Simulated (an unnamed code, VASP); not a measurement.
**Two plane-wave programs on Ta**

File INCAR:

```
PREC = Accurate
ENCUT = 520
EDIFF = 1E-6
ISMEAR = 0
SIGMA = 0.15
LREAL = False
LASPH = True
NELM = 80
ALGO = Fast
ISIF = 2
LWAVE = False
LCHARG = False
GGA = PS
NBANDS = 12
```

The input KPOINTS:

```
Automatic mesh
0
Gamma
  20 20 20
```

File POSCAR:

```
Ta
1.0
   -1.5191776000      1.5191776000      1.7173312000
    1.5191776000     -1.5191776000      1.7173312000
    1.5191776000      1.5191776000     -1.7173312000
Ta
1
Direct
    0.0000000000      0.0000000000      0.0000000000
```

Input for the unnamed code:

```yaml
crystal:
  lattice:
    - [-1.5191776, 1.5191776, 1.7173312]
    - [1.5191776, -1.5191776, 1.7173312]
    - [1.5191776, 1.5191776, -1.7173312]
  atoms:
    - { symbol: Ta, position: [0.0, 0.0, 0.0] }
basis:
  ecutwfc: 420
kpoints:
  mp_grid: { grid: [20, 20, 20] }
hamiltonian:
  xc: pbesol
scf:
  occupations: { method: gaussian, width: 0.15 }
output:
  forces: true
  stress: true
  eigenvalues: true
```

Change from the starting cell: strain -0.080 along x and y, +0.040 along z, atoms carried along.

Alike in both runs: task single point; functional PBEsol; k mesh 20 × 20 × 20; occupations gaussian, width 0.15 eV; no spin polarisation.

|  | VASP | unnamed code |
| --- | --- | --- |
| version | VASP 6.6.1 | unnamed code |
| potentials or method | VASP PAW PBE potentials, release 64 (Ta_pv) | scalar-relativistic, plane waves, PAW |
| plane-wave cutoff (eV) | 520 | 420 |
| valence electrons in the cell | 11 | 13 |

```tsv
	VASP	unnamed code	unnamed code less VASP
gap on the k mesh at the Fermi level (eV)	none	none	-
pressure (GPa)	29.7	29.2	-0.52
traceless stress, the component that is largest in VASP (GPa)	-11.99	-12.01	-0.023
```

VASP's potentials were made for PBE, not for PBEsol. A gap of «none» marks a metal or a gap that the smearing closes. Both programs put the cell under a high pressure, so it lies far from rest at this level. With one functional, cell and mesh, what is left measures potentials, basis and numerics. VASP's potentials hold 11 valence electrons a cell and the unnamed code's 13, so a difference there can come from the potentials and not from the codes.

Spin-orbit coupling is off throughout.

Cost of the runs:

|  | unnamed code | VASP |
| --- | --- | --- |
| wall time | 12 s | not given |
| run on | 1 thread | 1 core |
| processor | Intel Xeon at 2.5 GHz (Skylake/Cascade Lake) | AMD EPYC 7R13 |
| launch command | `dft run input.yaml --threads 1 --pin off --max-ram 2560MiB --backend cpu --events-out ev --progress --plain --runs-dir out` | `mpirun -np 1 vasp_std > vasp.out` |

Each run was timed once on a shared host, so it is rough. A time includes anything else that the run computed. The unnamed code was a development build. These times show the scale of the cost.
